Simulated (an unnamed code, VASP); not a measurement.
**Two plane-wave programs on SnO**

The input INCAR:

```
SYSTEM = SnO
PREC     = Accurate       ! precision mode
ENCUT    = 520            ! plane-wave cutoff, eV
EDIFF    = 1E-6           ! SCF threshold, eV
ISMEAR   = 0              ! smearing method
SIGMA    = 0.05           ! smearing width, eV
LREAL    = .False.        ! projectors in reciprocal space
LASPH    = .True.         ! aspherical terms in the spheres
NELM     = 80             ! most SCF steps
ALGO     = Normal         ! electronic algorithm
ISIF     = 2              ! what is computed and relaxed
LWAVE    = .False.        ! write WAVECAR
LCHARG   = .False.        ! write CHGCAR
LDIPOL   = .True.       
IDIPOL   = 3            
DIPOL    = 0.5 0.5 0.404
GGA      = PE             ! functional
IVDW     = 12             ! dispersion correction
NBANDS   = 50             ! bands
```

File KPOINTS:

```
regular mesh
0
Gamma
  7 7 1
  0 0 0
```

Contents of POSCAR:

```
SnO
1.0
    3.8201629585      0.0000000000      0.0000000000
    0.0000000000      3.8201629585      0.0000000000
    0.0000000000      0.0000000000     22.2260830948
Sn O
4 4
Direct
    0.7500000000      0.2500000000      0.2024648239
    0.2500000000      0.7500000000      0.3087832219
    0.2500000000      1.2500000000      0.5000000000
    0.7500000000      0.7500000000      0.6063183980
    0.2500000000      0.2500000000      0.2556240229
    0.7500000000      0.7500000000      0.2556240229
    0.7500000000      1.2500000000      0.5531591990
    0.2500000000      0.7500000000      0.5531591990
```

Input for the unnamed code:

```yaml
crystal:
  lattice:
    - [3.8201629585, 0.0, 0.0]
    - [0.0, 3.8201629585, 0.0]
    - [0.0, 0.0, 22.2260830948]
  atoms:
    - { symbol: Sn, position: [0.75, 0.25, 0.2024648239] }
    - { symbol: O, position: [0.25, 0.25, 0.2556240229] }
    - { symbol: O, position: [0.75, 0.75, 0.2556240229] }
    - { symbol: Sn, position: [0.25, 0.75, 0.3087832219] }
    - { symbol: Sn, position: [0.25, 1.25, 0.5] }
    - { symbol: O, position: [0.75, 1.25, 0.553159199] }
    - { symbol: O, position: [0.25, 0.75, 0.553159199] }
    - { symbol: Sn, position: [0.75, 0.75, 0.606318398] }
basis:
  ecutwfc: 420
kpoints:
  mp_grid: { grid: [7, 7, 1] }
hamiltonian:
  xc: pbe
  pseudopotentials: { kind: paw, paw: { folder: soft_1 } }
  dispersion: d3bj
scf:
  occupations: { method: gaussian, width: 0.05 }
output:
  forces: true
  eigenvalues: true
efield:
  axis: 3
  dipole_correction: true
  ramp_width: 0.04
```

Alike in both runs: task single point; functional PBE; dispersion D3(BJ); k mesh 7 × 7 × 1; occupations gaussian, width 0.05 eV; no spin polarisation.

|  | VASP | unnamed code |
| --- | --- | --- |
| version | VASP 6.6.1 | unnamed code |
| potentials or method | VASP PAW PBE potentials, release 64 (Sn_d, O) | scalar-relativistic, plane waves, PAW |
| plane-wave cutoff (eV) | 520 | 420 |
| valence electrons in the cell | 80 | 80 |

|  | VASP | unnamed code | unnamed code less VASP |
| --- | --- | --- | --- |
| gap on the k mesh at the Fermi level (eV) | 2.51 | 2.52 | +0.007 |
| least direct gap on the mesh (eV) | 2.58 | 2.62 | +0.043 |
| rms of the force components (eV/Å) | 0.048 | 0.014 | -0.0334 |

Run times:

|  | unnamed code | VASP |
| --- | --- | --- |
| wall time | 33 s | not given |
| run on | 1 thread | 1 core |
| processor | Arm Neoverse V2 | Intel Xeon Platinum 8488C (Sapphire Rapids) |
| launch command | `dft run input.yaml --threads 1 --pin off --max-ram 3072MiB --backend cpu --events-out ev --progress --plain --runs-dir out` | `mpirun -np 1 vasp_std > vasp.out` |

Each run was timed once on a shared host, so it is rough. A run may also have computed things that aren't shown. The unnamed code was a development build. These times show the scale of the cost.
